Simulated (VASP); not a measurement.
# S (Fddd) in VASP: a series of runs

The runs below take S through single point, with r2SCAN.

Everything below comes from runs of VASP 6.6.1. Logs are shortened: lines on timing, memory, paths and dates and some standing lists are left out, and cuts for length are marked.

### Step 1. The cell of the first run

Symmetry: Fddd, No. 70, orthorhombic system. Conventional cell: a = 10.748 Å, b = 13.325 Å, c = 24.665 Å, α = 90.00°, β = 90.00°, γ = 90.00°. Within 2.7 Å of S (site symmetry 1) lie 2 S at 2.05 to 2.06 Å. S (site symmetry 1) has 2 S at 2.06 Å within 2.7 Å. S (site symmetry 1) has 2 S at 2.06 Å within 2.7 Å. Within 2.7 Å of S (site symmetry 1) lie 2 S at 2.06 Å.

### Step 2. Single point, r2SCAN (27.60 Å³/atom)

Input file POSCAR:

```
S
1.0
    0.0000000000      6.6626542530     12.3322686850
    5.3738956142      0.0000000000     12.3322686850
    5.3738956142      6.6626542530      0.0000000000
S
32
Direct
    0.0775042823      0.2695360200      0.2721293843
    0.3808303134      0.2721293843      0.2695360200
    0.2721293843      0.3808303134      0.0775042823
    0.2695360200      0.0775042823      0.3808303134
    0.1724957177      0.9804639800      0.9778706157
    0.8691696866      0.9778706157      0.9804639800
    0.9778706157      0.8691696866      0.1724957177
    0.9804639800      0.1724957177      0.8691696866
    0.3142250972      0.4436977612      0.3882350155
    0.8538421261      0.3882350155      0.4436977612
    0.3882350155      0.8538421261      0.3142250972
    0.4436977612      0.3142250972      0.8538421261
    0.9357749028      0.8063022388      0.8617649845
    0.3961578739      0.8617649845      0.8063022388
    0.8617649845      0.3961578739      0.9357749028
    0.8063022388      0.9357749028      0.3961578739
    0.5063079311      0.3973533682      0.2926047843
    0.8037339163      0.2926047843      0.3973533682
    0.2926047843      0.8037339163      0.5063079311
    0.3973533682      0.5063079311      0.8037339163
    0.7436920689      0.8526466318      0.9573952157
    0.4462660837      0.9573952157      0.8526466318
    0.9573952157      0.4462660837      0.7436920689
    0.8526466318      0.7436920689      0.4462660837
    0.4472093283      0.5622293021      0.1135705470
    0.8769908226      0.1135705470      0.5622293021
    0.1135705470      0.8769908226      0.4472093283
    0.5622293021      0.4472093283      0.8769908226
    0.8027906717      0.6877706979      0.1364294530
    0.3730091774      0.1364294530      0.6877706979
    0.1364294530      0.3730091774      0.8027906717
    0.6877706979      0.8027906717      0.3730091774
```

Input file INCAR.step1:

```
SYSTEM = S
ALGO = Normal
EDIFF = 1E-4
ENCUT = 520
GGA = PE
ISMEAR = 0
LASPH = .TRUE.
LCHARG = .FALSE.
LREAL = Auto
LUSENCCL = .FALSE.
LWAVE = .TRUE.
NBANDS = 118
NELM = 60
PREC = Accurate
SIGMA = 0.05
```

Input file INCAR.step2:

```
SYSTEM = S
ALGO = Normal
EDIFF = 1E-6
ENCUT = 520
ISIF = 2
ISMEAR = 0
ISTART = 1
LASPH = .TRUE.
LCHARG = .FALSE.
LMIXTAU = .TRUE.
LREAL = Auto
LUSENCCL = .FALSE.
LWAVE = .FALSE.
METAGGA = R2SCAN
NBANDS = 118
NELM = 60
PREC = Accurate
SIGMA = 0.05
```

Input file KPOINTS:

```
k-points
0
G
  4 4 4
  0 0 0
```

Potentials or basis: VASP PAW PBE potentials, release 64 (S).

Command:

```bash
$ cat potpaw_PBE.64/S/POTCAR > POTCAR
$ cp INCAR.step1 INCAR
$ mpirun -np 1 vasp_std > vasp.out
$ cp INCAR.step2 INCAR
$ mpirun -np 1 vasp_std > vasp.out
```

OUTCAR:

```text
SYSTEM = S
   EDIFF = 1E-6
   ENCUT = 520
   ISIF = 2
   ISMEAR = 0
   ISTART = 1
   LASPH = .TRUE.
   LREAL = Auto
   METAGGA = R2SCAN
   NELM = 60
   PREC = Accurate

 ion  position               nearest neighbor table
   1  0.078  0.270  0.272-   4 2.05  10 2.06
   2  0.381  0.272  0.270-   3 2.05   9 2.06
   3  0.272  0.381  0.078-   2 2.05  12 2.06
   4  0.270  0.078  0.381-   1 2.05  11 2.06
   5  0.172  0.980  0.978-   8 2.05  14 2.06
   6  0.869  0.978  0.980-   7 2.05  13 2.06
[... 24 lines left out ...]
  31  0.136  0.373  0.803-  23 2.06  30 2.06
  32  0.688  0.803  0.373-  24 2.06  29 2.06

  LATTYP: Found a face centered orthorhombic cell.
 ALAT       =    10.7477912284
 B/A-ratio  =     1.2398183239
 C/A-ratio  =     2.2948470849

  Lattice vectors:

 A1 = (   0.0000000000,   6.6626542530,  12.3322686850)
 A2 = (   5.3738956142,   0.0000000000,  12.3322686850)
 A3 = (   5.3738956142,   6.6626542530,   0.0000000000)

Analysis of symmetry for initial positions (statically):
=====================================================================
 Subroutine PRICEL returns:
 Original cell was already a primitive cell.

 Routine SETGRP: Setting up the symmetry group for a
 face centered orthorhombic supercell.

 Subroutine GETGRP returns: Found  8 space group operations
 (whereof  4 operations were pure point group operations)
 out of a pool of  8 trial point group operations.

The static configuration has the point symmetry D_2 .
 The point group associated with its full space group is D_2h.

Analysis of symmetry for dynamics (positions and initial velocities):
=====================================================================
 Subroutine PRICEL returns:
 Original cell was already a primitive cell.

 Routine SETGRP: Setting up the symmetry group for a
 face centered orthorhombic supercell.

 Subroutine GETGRP returns: Found  8 space group operations
 (whereof  4 operations were pure point group operations)
 out of a pool of  8 trial point group operations.

The dynamic configuration has the point symmetry D_2 .
 The point group associated with its full space group is D_2h.

 Subroutine INISYM returns: Found  8 space group operations
 (whereof  4 operations are pure point group operations),
 and found     1 'primitive' translations

----------------------------------------------------------------------------------------

                                     Primitive cell

  volume of cell :     883.0992

  direct lattice vectors                    reciprocal lattice vectors
     0.000000000  6.662654253 12.332268685    -0.093042373  0.075045167  0.040544040
     5.373895614  0.000000000 12.332268685     0.093042373 -0.075045167  0.040544040
     5.373895614  6.662654253  0.000000000     0.093042373  0.075045167 -0.040544040

  length of vectors
    14.016983007 13.452271369  8.559773114     0.126223926  0.126223926  0.126223926

  position of ions in fractional coordinates (direct lattice)
     0.077504282  0.269536020  0.272129384
     0.380830313  0.272129384  0.269536020
     0.272129384  0.380830313  0.077504282
     0.269536020  0.077504282  0.380830313
     0.172495718  0.980463980  0.977870616
     0.869169687  0.977870616  0.980463980
[... 24 lines left out ...]
     0.136429453  0.373009177  0.802790672
     0.687770698  0.802790672  0.373009177

  ion indices of the primitive-cell ions
   primitive index   ion index
                 1           1
                 2           2
                 3           3
                 4           4
                 5           5
                 6           6
[... 24 lines left out ...]
                31          31
                32          32

----------------------------------------------------------------------------------------

 KPOINTS: k-points

Automatic generation of k-mesh.
 Grid dimensions read from file:
 generate k-points for:    4    4    4

 Generating k-lattice:

  Cartesian coordinates                     Fractional coordinates (reciprocal lattice)
    -0.023260593  0.018761292  0.010136010     0.250000000 -0.000000000 -0.000000000
     0.023260593 -0.018761292  0.010136010     0.000000000  0.250000000  0.000000000
     0.023260593  0.018761292 -0.010136010    -0.000000000  0.000000000  0.250000000

  Length of vectors
     0.031555981  0.031555981  0.031555981

  Shift w.r.t. Gamma in fractional coordinates (k-lattice)
     0.000000000  0.000000000  0.000000000

 Subroutine IBZKPT returns following result:
 ===========================================

 Found     18 irreducible k-points:

 Following reciprocal coordinates:
            Coordinates               Weight
  0.000000  0.000000  0.000000      1.000000
  0.250000  0.000000  0.000000      8.000000
  0.500000  0.000000  0.000000      4.000000
  0.250000  0.250000  0.000000      2.000000
  0.500000  0.250000  0.000000      8.000000
 -0.250000  0.250000  0.000000      4.000000
[... 10 lines left out ...]
 -0.250000  0.250000  0.500000      2.000000
  0.000000  0.500000  0.500000      1.000000
   k-points           NKPTS =     18   k-points in BZ     NKDIM =     18   number of bands    NBANDS=    118
   number of dos      NEDOS =    301   number of ions     NIONS =     32
   total plane-waves  NPLWV = 691200
   dimension x,y,z NGX =   108 NGY =  100 NGZ =   64
   dimension x,y,z NGXF=   216 NGYF=  200 NGZF=  128
   ions per type =              32
   NGX,Y,Z   is equivalent  to a cutoff of  12.81, 12.36, 12.43 a.u.
   NGXF,Y,Z  is equivalent  to a cutoff of  25.62, 24.72, 24.86 a.u.
 SYSTEM =  S
   PREC   = accura    normal or accurate (medium, high low for compatibility)
   ISTART =      1    job   : 0-new  1-cont  2-samecut
   ICHARG =      0    charge: 1-file 2-atom 10-const
   ISPIN  =      1    spin polarized calculation?
   LNONCOLLINEAR =      F non collinear calculations
   LSORBIT =      F    spin-orbit coupling
   LASPH  =      T    aspherical Exc in radial PAW
   ENCUT  =  520.0 eV  38.22 Ry    6.18 a.u.  26.06 25.01 15.92*2*pi/ulx,y,z
   NELM   =     60;   NELMIN=  2; NELMDL=  0     # of ELM steps
   EDIFF  = 0.1E-05   stopping-criterion for ELM
   LREAL  =      T    real-space projection
   EDIFFG = 0.1E-04   stopping-criterion for IOM
   NSW    =      0    number of steps for IOM
   IBRION =     -1    ionic relax: 0-MD 1-quasi-New 2-CG
   NFREE  =      0    steps in history (QN), initial steepest desc. (CG)
   ISIF   =      2    stress and relaxation
   ISYM   =      2    0-nonsym 1-usesym 2-fastsym
   POTIM  = 0.5000    time-step for ionic-motion
   TEBEG  =    0.0;   TEEND  =   0.0 temperature during run
   PSTRESS=    0.0 pullay stress
   NELECT =     192.0000    total number of electrons
   NUPDOWN=      -1.0000    fix difference up-down
   EMIN   =  10.00;   EMAX   =-10.00  energy-range for DOS
   EFERMI =   0.00;   METHOD = LEGACY
   ISMEAR =     0;   SIGMA  =   0.05  broadening in eV -4-tet -1-fermi 0-gaus
   EFERMI_NEDOS =   21; number of points for ismear=-14 and -15
   IALGO  =     38    algorithm
   IMIX   =      4    mixing-type and parameters
     AMIX     =   0.40;   BMIX     =  1.00
     AMIX_MAG =   1.60;   BMIX_MAG =  1.00
  volume/ion in A,a.u.               =      27.60       186.23
  Fermi-wavevector in a.u.,A,eV,Ry     =   0.984401  1.860248 13.184664  0.969045
  Thomas-Fermi vector in A             =   2.115631
   LORBIT       =      0    0 simple, 1 ext, 2 COOP (PROOUT), +10 PAW based schemes
   METAGGA = R2SCAN    functional components
   LHFCALC =     F    Hartree Fock is set to
   AEXX    =    0.0000 exact exchange contribution
   IVDW    =     0    specifies the selected vdW correction
   LEPSILON=     F    determine dielectric tensor
   LRPA    =     F    only Hartree local field effects (RPA)
 non-spin polarized calculation
 Gauss-broadening in eV      SIGMA  =   0.05
  energy-cutoff  :      520.00
  volume of cell :      883.10
 maximum number of plane-waves:     23806
 NGX is ok and might be reduce to   108

 number of electron     191.9999997 magnetization

 Free energy of the ion-electron system (eV)
  ---------------------------------------------------
  ext. energy  EPLUGINS =         0.00000000
  ---------------------------------------------------
  free energy    TOTEN  =      -257.05789154 eV

  energy without entropy =     -257.05789154  energy(sigma->0) =     -257.05789154

 E-fermi :   1.3864     XC(G=0):  -8.3154

 val. band max:        1.1393030088   @ k =   0.0000   0.0000   0.0000
 cond. band min:       3.6587708274   @ k =   0.0000   0.5000   0.5000
 fundamental gap:      2.5194678186
 Fermi energy:         1.3863739075

 k-point     1 :       0.0000    0.0000    0.0000
  band No.  band energies     occupation
      1     -15.9287      2.00000
      2     -15.7917      2.00000
      3     -15.7879      2.00000
      4     -15.7778      2.00000
      5     -15.0597      2.00000
      6     -15.0043      2.00000
[... 100 lines left out ...]
    107       4.6549      0.00000
    108       4.6906      0.00000

 k-point     2 :       0.2500    0.0000    0.0000
  band No.  band energies     occupation
      1     -15.9046      2.00000
      2     -15.8044      2.00000
      3     -15.7937      2.00000
      4     -15.7783      2.00000
      5     -15.0444      2.00000
      6     -15.0205      2.00000
[... 1768 lines left out ...]
 k-point    18 :       0.0000    0.5000    0.5000
  band No.  band energies     occupation
      1     -15.8274      2.00000
      2     -15.8274      2.00000
      3     -15.8013      2.00000
      4     -15.8013      2.00000
      5     -15.0350      2.00000
      6     -15.0350      2.00000
[... 100 lines left out ...]
    107       4.6738      0.00000
    108       4.6738      0.00000
 [bands above 108 left out]

------------------------ aborting loop because EDIFF is reached ----------------------------------------

  FORCE on cell =-STRESS in cart. coord.  units (eV):
  Direction    XX          YY          ZZ          XY          YZ          ZX
  --------------------------------------------------------------------------------------
  -------------------------------------------------------------------------------------
  Total       -1.7529534     -2.2651917     -2.4232239      0.0000000      0.0000000      0.0000000
  in kB       -3.1803248     -4.1096617     -4.3963742      0.0000000      0.0000000      0.0000000
  external PRESSURE =      -3.8954535 kB  Pullay stress =       0.0000000 kB

 VOLUME and BASIS-vectors are now :
 -----------------------------------------------------------------------------
  energy-cutoff  :      520.00
  volume of cell :      883.10
      direct lattice vectors                 reciprocal lattice vectors
     0.000000000  6.662654253 12.332268685    -0.093042373  0.075045167  0.040544040
     5.373895614  0.000000000 12.332268685     0.093042373 -0.075045167  0.040544040
     5.373895614  6.662654253  0.000000000     0.093042373  0.075045167 -0.040544040

 POSITION                                       TOTAL-FORCE (eV/Angst)
 -----------------------------------------------------------------------------------
      2.91085      2.32949      4.27979         0.027268      0.076706     -0.065179
      2.91085      4.33317      8.05247         0.027268     -0.076706      0.065179
      2.46304      2.32949      8.05247        -0.027268      0.076706      0.065179
      2.46304      4.33317      4.27979        -0.027268     -0.076706     -0.065179
     10.52389      7.66449     14.21861        -0.027268     -0.076706      0.065179
     10.52389     12.32347     22.77820        -0.027268      0.076706     -0.065179
[... 24 lines left out ...]
      6.31863      6.25770      6.28253        -0.071662     -0.032397     -0.064272
      6.31863      7.06761     18.38200        -0.071662      0.032397      0.064272
 -----------------------------------------------------------------------------------
    total drift:                                0.000000      0.000000      0.000000

  FREE ENERGIE OF THE ION-ELECTRON SYSTEM (eV)
  ---------------------------------------------------
  free  energy   TOTEN  =      -257.0578915432 eV

  energy  without entropy=     -257.0578915432  energy(sigma->0) =     -257.05789154
```

Run time: 12 min. Hardware: 1 × NVIDIA H100 80GB with 1 thread of AMD EPYC 7R13 (Zen 3), shared host; peak memory 2.7 GiB.

What came out:

```yaml
Free_energy: -257.0579 eV
Pressure: -0.4 GPa
Largest_force: 0.104 eV/Å
Band_gap_on_the_k_mesh: 2.52 eV (least direct gap 2.66 eV)
```

Forces in eV/Å, atoms in the order of the input:
```
S    0.027  0.077 -0.065
S    0.027 -0.077  0.065
S   -0.027  0.077  0.065
S   -0.027 -0.077 -0.065
S   -0.027 -0.077  0.065
S   -0.027  0.077 -0.065
S    0.027 -0.077 -0.065
S    0.027  0.077  0.065
S   -0.095  0.003  0.029
S   -0.095 -0.003 -0.029
S    0.095  0.003 -0.029
S    0.095 -0.003  0.029
S    0.095 -0.003 -0.029
S    0.095  0.003  0.029
S   -0.095 -0.003  0.029
S   -0.095  0.003 -0.029
S   -0.003 -0.098 -0.036
S   -0.003  0.098  0.036
S    0.003 -0.098  0.036
S    0.003  0.098 -0.036
S    0.003  0.098  0.036
S    0.003 -0.098 -0.036
S   -0.003  0.098 -0.036
S   -0.003 -0.098  0.036
S   -0.072  0.032 -0.064
S   -0.072 -0.032  0.064
S    0.072  0.032  0.064
S    0.072 -0.032 -0.064
S    0.072 -0.032  0.064
S    0.072  0.032 -0.064
S   -0.072 -0.032 -0.064
S   -0.072  0.032  0.064
```

Levels at points of the mesh, in eV from the valence-band top:
```csv
k point,band 94,band 95,band 96,band 97,band 98,band 99
"(0.00, 0.00, 0.00)",-0.69,-0.27,0.00,2.66,2.70,2.74
"(0.50, 0.00, 0.00)",-0.54,-0.50,-0.18,2.67,2.74,2.78
"(0.50, 0.50, 0.00)",-0.78,-0.11,-0.11,2.69,2.69,2.86
"(0.50, 0.00, 0.50)",-0.65,-0.32,-0.32,2.62,2.62,2.78
"(0.00, 0.50, 0.50)",-0.61,-0.36,-0.36,2.52,2.52,2.67
```

Caveat: the PAW data sets were made with another functional, which shifts forces and pressure a little.

(Continued in part 2 of 2.)
